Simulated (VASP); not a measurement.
# Al2O3 (P-6m2) in VASP: single point with LDA

Aim: the single point of Al2O3 with LDA.

Everything below comes from runs of VASP 6.6.1. Logs are shortened: lines on timing, memory, paths and dates and some standing lists are left out, and cuts for length are marked.

**1. The cell of the first run**

Symmetry: P-6m2, No. 187, hexagonal system. The conventional cell has a = 2.884 Å, b = 2.884 Å, c = 9.337 Å, α = 90.00°, β = 90.00°, γ = 120.00°. Al (site symmetry 3m) has 6 O at 1.80 to 2.18 Å within 2.4 Å. O (site symmetry 3m) has 3 Al at 1.80 Å within 2.4 Å. O (site symmetry -6m2) has 6 Al at 2.18 Å and 12 O at 2.66 to 2.88 Å within 2.9 Å.

**2. Single point, LDA**

INCAR reads:

```
PREC = Accurate ; ENCUT = 600
EDIFF = 1E-6 ; ISMEAR = 0
SIGMA = 0.01 ; LREAL = F
LASPH = T ; NELM = 120
ALGO = Normal ; ISIF = 2
LWAVE = F ; LCHARG = F
GGA = CA ; NBANDS = 20
GGA_COMPAT = F
```

KPOINTS reads:

```
regular mesh
0
Gamma
  12 12 4
```

POSCAR reads:

```
Al2O3
1.0
    2.8843200000      0.0000000000      0.0000000000
   -1.4421600000      2.4979000000      0.0000000000
    0.0000000000      0.0000000000      9.3367500000
Al O
2 3
Direct
    0.0000000000      0.0000000000      0.1499900000
    0.0000000000      0.0000000000      0.8500100000
    0.3333333333      0.6666666667      0.2223200000
    0.6666666667      0.3333333333      0.0000000000
    0.3333333333      0.6666666667      0.7776800000
```

Potentials or basis: VASP PAW LDA potentials, release 64 (Al, O).

The run is started by

```bash
> cat potpaw_LDA.64/Al/POTCAR potpaw_LDA.64/O/POTCAR > POTCAR
> mpirun -np 1 vasp_std > vasp.out
```

OUTCAR:

```text
PREC = Accurate
   ENCUT = 600
   EDIFF = 1E-6
   ISMEAR = 0
   LREAL = F
   LASPH = T
   NELM = 120
   ISIF = 2
   GGA = CA

 ion  position               nearest neighbor table
   1  0.000  0.000  0.150-   3 1.80   3 1.80   3 1.80   4 2.18   4 2.18   4 2.18   2 2.80
   2  0.000  0.000  0.850-   5 1.80   5 1.80   5 1.80   4 2.18   4 2.18   4 2.18   1 2.80
   3  0.333  0.667  0.222-   1 1.80   1 1.80   1 1.80
   4  0.667  0.333  0.000-   1 2.18   2 2.18   1 2.18   2 2.18   1 2.18   2 2.18
   5  0.333  0.667  0.778-   2 1.80   2 1.80   2 1.80

  LATTYP: Found a hexagonal cell.
 ALAT       =     2.8843200000
 C/A-ratio  =     3.2370714761

  Lattice vectors:

 A1 = (   2.8843200000,   0.0000000000,   0.0000000000)
 A2 = (  -1.4421600000,   2.4979000000,   0.0000000000)
 A3 = (   0.0000000000,   0.0000000000,   9.3367500000)

Analysis of symmetry for initial positions (statically):
=====================================================================
 Subroutine PRICEL returns:
 Original cell was already a primitive cell.

 Routine SETGRP: Setting up the symmetry group for a
 hexagonal supercell.

 Subroutine GETGRP returns: Found 12 space group operations
 (whereof 12 operations were pure point group operations)
 out of a pool of 24 trial point group operations.

The static configuration has the point symmetry D_3h.

Analysis of symmetry for dynamics (positions and initial velocities):
=====================================================================
 Subroutine PRICEL returns:
 Original cell was already a primitive cell.

 Routine SETGRP: Setting up the symmetry group for a
 hexagonal supercell.

 Subroutine GETGRP returns: Found 12 space group operations
 (whereof 12 operations were pure point group operations)
 out of a pool of 24 trial point group operations.

The dynamic configuration has the point symmetry D_3h.

 Subroutine INISYM returns: Found 12 space group operations
 (whereof 12 operations are pure point group operations),
 and found     1 'primitive' translations

----------------------------------------------------------------------------------------

                                     Primitive cell

  volume of cell :      67.2689

  direct lattice vectors                    reciprocal lattice vectors
     2.884320000  0.000000000  0.000000000     0.346702169  0.200168141  0.000000000
    -1.442160000  2.497900000  0.000000000     0.000000000  0.400336282  0.000000000
     0.000000000  0.000000000  9.336750000     0.000000000  0.000000000  0.107103650

  length of vectors
     2.884320000  2.884324856  9.336750000     0.400336956  0.400336282  0.107103650

  position of ions in fractional coordinates (direct lattice)
     0.000000000  0.000000000  0.149990000
     0.000000000  0.000000000  0.850010000
     0.333333333  0.666666667  0.222320000
     0.666666667  0.333333333  0.000000000
     0.333333333  0.666666667  0.777680000

  ion indices of the primitive-cell ions
   primitive index   ion index
                 1           1
                 2           2
                 3           3
                 4           4
                 5           5

----------------------------------------------------------------------------------------

 KPOINTS: regular mesh

Automatic generation of k-mesh.
 Grid dimensions read from file:
 generate k-points for:   12   12    4

 Generating k-lattice:

  Cartesian coordinates                     Fractional coordinates (reciprocal lattice)
     0.028891847  0.016680678  0.000000000     0.083333333  0.000000000  0.000000000
     0.000000000  0.033361357  0.000000000     0.000000000  0.083333333  0.000000000
     0.000000000  0.000000000  0.026775912     0.000000000  0.000000000  0.250000000

  Length of vectors
     0.033361413  0.033361357  0.026775912

  Shift w.r.t. Gamma in fractional coordinates (k-lattice)
     0.000000000  0.000000000  0.000000000

 Subroutine IBZKPT returns following result:
 ===========================================

 Found     57 irreducible k-points:

 Following reciprocal coordinates:
            Coordinates               Weight
  0.000000  0.000000  0.000000      1.000000
  0.083333  0.000000  0.000000      6.000000
  0.166667  0.000000  0.000000      6.000000
  0.250000  0.000000  0.000000      6.000000
  0.333333 -0.000000  0.000000      6.000000
  0.416667  0.000000  0.000000      6.000000
[... 16 lines left out ...]
  0.250000  0.000000  0.250000     12.000000
  0.333333 -0.000000  0.250000     12.000000
 [... further k-points ...]
   k-points           NKPTS =     57   k-points in BZ     NKDIM =     57   number of bands    NBANDS=     20
   number of dos      NEDOS =    301   number of ions     NIONS =      5
   total plane-waves  NPLWV =  46080
   dimension x,y,z NGX =    24 NGY =   24 NGZ =   80
   dimension x,y,z NGXF=    48 NGYF=   48 NGZF=  160
   ions per type =               2   3
   NGX,Y,Z   is equivalent  to a cutoff of  13.83, 13.83, 14.24 a.u.
   NGXF,Y,Z  is equivalent  to a cutoff of  27.67, 27.67, 28.49 a.u.
 SYSTEM =  unknown system
   PREC   = accura    normal or accurate (medium, high low for compatibility)
   ISTART =      0    job   : 0-new  1-cont  2-samecut
   ICHARG =      2    charge: 1-file 2-atom 10-const
   ISPIN  =      1    spin polarized calculation?
   LNONCOLLINEAR =      F non collinear calculations
   LSORBIT =      F    spin-orbit coupling
   LASPH  =      T    aspherical Exc in radial PAW
   ENCUT  =  600.0 eV  44.10 Ry    6.64 a.u.   5.76  5.76 18.65*2*pi/ulx,y,z
   NELM   =    120;   NELMIN=  2; NELMDL= -5     # of ELM steps
   EDIFF  = 0.1E-05   stopping-criterion for ELM
   LREAL  =      F    real-space projection
[... 7 lines left out ...]
   TEBEG  =    0.0;   TEEND  =   0.0 temperature during run
   PSTRESS=    0.0 pullay stress
   NELECT =      24.0000    total number of electrons
   NUPDOWN=      -1.0000    fix difference up-down
   EMIN   =  10.00;   EMAX   =-10.00  energy-range for DOS
   EFERMI =   0.00;   METHOD = LEGACY
   ISMEAR =     0;   SIGMA  =   0.01  broadening in eV -4-tet -1-fermi 0-gaus
   EFERMI_NEDOS =   21; number of points for ismear=-14 and -15
   IALGO  =     38    algorithm
   IMIX   =      4    mixing-type and parameters
     AMIX     =   0.40;   BMIX     =  1.00
     AMIX_MAG =   1.60;   BMIX_MAG =  1.00
  volume/ion in A,a.u.               =      13.45        90.79
  Fermi-wavevector in a.u.,A,eV,Ry     =   1.161111  2.194182 18.343094  1.348179
  Thomas-Fermi vector in A             =   2.297687
   LORBIT       =      0    0 simple, 1 ext, 2 COOP (PROOUT), +10 PAW based schemes
   GGA     = CA    functional components
   LHFCALC =     F    Hartree Fock is set to
   AEXX    =    0.0000 exact exchange contribution
   IVDW    =     0    specifies the selected vdW correction
   LEPSILON=     F    determine dielectric tensor
   LRPA    =     F    only Hartree local field effects (RPA)
 non-spin polarized calculation
 Gauss-broadening in eV      SIGMA  =   0.01
  energy-cutoff  :      600.00
  volume of cell :       67.27
 maximum number of plane-waves:      2264
 NGX is ok and might be reduce to    24

 number of electron      23.9999991 magnetization

 Free energy of the ion-electron system (eV)
  ---------------------------------------------------
  ext. energy  EPLUGINS =         0.00000000
  ---------------------------------------------------
  free energy    TOTEN  =       -40.10286830 eV

  energy without entropy =      -40.10286830  energy(sigma->0) =      -40.10286830

 E-fermi :   0.6058     XC(G=0):  -8.8999

 val. band max:        0.5574292653   @ k =   0.1667   0.0000   0.0000
 cond. band min:       5.3026028129   @ k =   0.0000   0.0000   0.0000
 fundamental gap:      4.7451735475
 Fermi energy:         0.6058041222

 k-point     1 :       0.0000    0.0000    0.0000
  band No.  band energies     occupation
      1     -17.9033      2.00000
      2     -16.8476      2.00000
      3     -15.6135      2.00000
      4      -4.4268      2.00000
      5      -1.5496      2.00000
      6      -0.9226      2.00000
[... 12 lines left out ...]
     19      15.1679      0.00000
     20      15.1798      0.00000

 k-point     2 :       0.0833    0.0000    0.0000
  band No.  band energies     occupation
      1     -17.8161      2.00000
      2     -16.7816      2.00000
      3     -15.5807      2.00000
      4      -4.3761      2.00000
      5      -1.7623      2.00000
      6      -1.1058      2.00000
[... 12 lines left out ...]
     19      14.4374      0.00000
     20      15.3367      0.00000

 k-point     3 :       0.1667    0.0000    0.0000
  band No.  band energies     occupation
      1     -17.5639      2.00000
      2     -16.5951      2.00000
      3     -15.4947      2.00000
      4      -4.2754      2.00000
      5      -2.4905      2.00000
      6      -1.7740      2.00000
[... 12 lines left out ...]
     19      13.5916      0.00000
     20      14.5154      0.00000

 k-point     4 :       0.2500    0.0000    0.0000
  band No.  band energies     occupation
      1     -17.1774      2.00000
      2     -16.3244      2.00000
      3     -15.3929      2.00000
      4      -4.3260      2.00000
      5      -3.5210      2.00000
      6      -2.4790      2.00000
[... 12 lines left out ...]
     19      13.2468      0.00000
     20      13.8948      0.00000

 k-point     5 :       0.3333   -0.0000    0.0000
  band No.  band energies     occupation
      1     -16.7139      2.00000
      2     -16.0316      2.00000
      3     -15.3328      2.00000
      4      -4.7018      2.00000
      5      -4.5007      2.00000
      6      -3.1955      2.00000
[... 12 lines left out ...]
     19      13.2021      0.00000
     20      14.1600      0.00000

 k-point     6 :       0.4167    0.0000    0.0000
  band No.  band energies     occupation
      1     -16.2713      2.00000
      2     -15.8003      2.00000
      3     -15.3660      2.00000
      4      -5.1875      2.00000
      5      -5.1220      2.00000
      6      -3.6863      2.00000
[... 12 lines left out ...]
     19      13.6152      0.00000
     20      14.5793      0.00000

 k-point     7 :       0.5000    0.0000    0.0000
  band No.  band energies     occupation
      1     -16.0491      2.00000
      2     -15.7114      2.00000
      3     -15.4323      2.00000
      4      -5.4340      2.00000
      5      -5.2923      2.00000
      6      -3.8611      2.00000
[... 12 lines left out ...]
     19      13.8990      0.00000
     20      14.1895      0.00000
[... 277 lines left out ...]
 k-point    20 :       0.0000    0.0000    0.2500
  band No.  band energies     occupation
      1     -17.9033      2.00000
      2     -16.8478      2.00000
      3     -15.6133      2.00000
      4      -4.4296      2.00000
      5      -1.5331      2.00000
      6      -0.9225      2.00000
[... 12 lines left out ...]
     19      15.1680      0.00000
     20      15.1779      0.00000

 k-point    21 :       0.0833    0.0000    0.2500
  band No.  band energies     occupation
      1     -17.8160      2.00000
      2     -16.7817      2.00000
      3     -15.5805      2.00000
      4      -4.3784      2.00000
      5      -1.7515      2.00000
      6      -1.1040      2.00000
[... 12 lines left out ...]
     19      14.4664      0.00000
     20      15.0138      0.00000

 k-point    22 :       0.1667    0.0000    0.2500
  band No.  band energies     occupation
      1     -17.5639      2.00000
      2     -16.5953      2.00000
      3     -15.4946      2.00000
      4      -4.2768      2.00000
      5      -2.4871      2.00000
      6      -1.7791      2.00000
[... 12 lines left out ...]
     19      13.4855      0.00000
     20      14.5081      0.00000

 k-point    23 :       0.2500    0.0000    0.2500
  band No.  band energies     occupation
      1     -17.1774      2.00000
      2     -16.3245      2.00000
      3     -15.3928      2.00000
      4      -4.3263      2.00000
      5      -3.5199      2.00000
      6      -2.4778      2.00000
[... 12 lines left out ...]
     19      13.0586      0.00000
     20      14.1488      0.00000

 k-point    24 :       0.3333   -0.0000    0.2500
  band No.  band energies     occupation
      1     -16.7138      2.00000
      2     -16.0317      2.00000
      3     -15.3327      2.00000
      4      -4.7020      2.00000
      5      -4.5002      2.00000
      6      -3.1946      2.00000
[... 12 lines left out ...]
     19      13.2429      0.00000
     20      14.3830      0.00000

 [... further k-points ...]

------------------------ aborting loop because EDIFF is reached ----------------------------------------

  FORCE on cell =-STRESS in cart. coord.  units (eV):
  Direction    XX          YY          ZZ          XY          YZ          ZX
  --------------------------------------------------------------------------------------
  -------------------------------------------------------------------------------------
  Total       -3.0681497     -3.0681635     -2.1802998      0.0000000     -0.0000000      0.0000000
  in kB      -73.0756870    -73.0760151    -51.9293135      0.0000000     -0.0000000      0.0000000
  external PRESSURE =     -66.0270052 kB  Pullay stress =       0.0000000 kB

 VOLUME and BASIS-vectors are now :
 -----------------------------------------------------------------------------
  energy-cutoff  :      600.00
  volume of cell :       67.27
      direct lattice vectors                 reciprocal lattice vectors
     2.884320000  0.000000000  0.000000000     0.346702169  0.200168141  0.000000000
    -1.442160000  2.497900000  0.000000000     0.000000000  0.400336282  0.000000000
     0.000000000  0.000000000  9.336750000     0.000000000  0.000000000  0.107103650

 POSITION                                       TOTAL-FORCE (eV/Angst)
 -----------------------------------------------------------------------------------
      0.00000      0.00000      1.40042        -0.000000      0.000000      0.020249
      0.00000      0.00000      7.93633        -0.000000      0.000000     -0.020249
     -0.00000      1.66527      2.07575         0.000000     -0.000000     -0.502060
      1.44216      0.83263      0.00000         0.000000      0.000000      0.000000
     -0.00000      1.66527      7.26100        -0.000000      0.000000      0.502060
 -----------------------------------------------------------------------------------
    total drift:                                0.000000     -0.000270      0.000000

  FREE ENERGIE OF THE ION-ELECTRON SYSTEM (eV)
  ---------------------------------------------------
  free  energy   TOTEN  =       -40.1028682960 eV

  energy  without entropy=      -40.1028682960  energy(sigma->0) =      -40.10286830
```

Run time: 58 s. Hardware: 1 thread of Intel Xeon 8481C, shared host; peak memory 0.21 GiB.

What came out:

```yaml
Free_energy: -40.1029 eV
Pressure: -6.6 GPa
Largest_force: 0.502 eV/Å
Band_gap_on_the_k_mesh: 4.75 eV (least direct gap 4.99 eV)
```

Forces in eV/Å, atoms in the order of the input:
```
Al   0.000  0.000  0.020
Al   0.000  0.000 -0.020
O    0.000  0.000 -0.502
O    0.000  0.000  0.000
O    0.000  0.000  0.502
```

Levels at points of the mesh, in eV from the valence-band top:
```csv
k point,band 8,band 9,band 10,band 11,band 12,band 13,band 14,band 15,band 16,band 17
"(0.00, 0.00, 0.00)",-1.25,-1.25,-0.53,-0.53,-0.25,4.75,7.39,7.69,9.17,12.78
"(0.50, 0.00, 0.00)",-2.23,-1.98,-1.00,-0.81,-0.56,7.64,8.64,8.85,10.77,11.96
"(0.00, 0.00, 0.50)",-1.25,-1.25,-0.53,-0.53,-0.30,4.87,6.99,7.84,9.49,12.59
"(0.50, 0.00, 0.50)",-2.23,-1.98,-1.00,-0.82,-0.55,7.65,8.60,8.90,10.57,12.38
```

Caveat: the cell stands under tension.
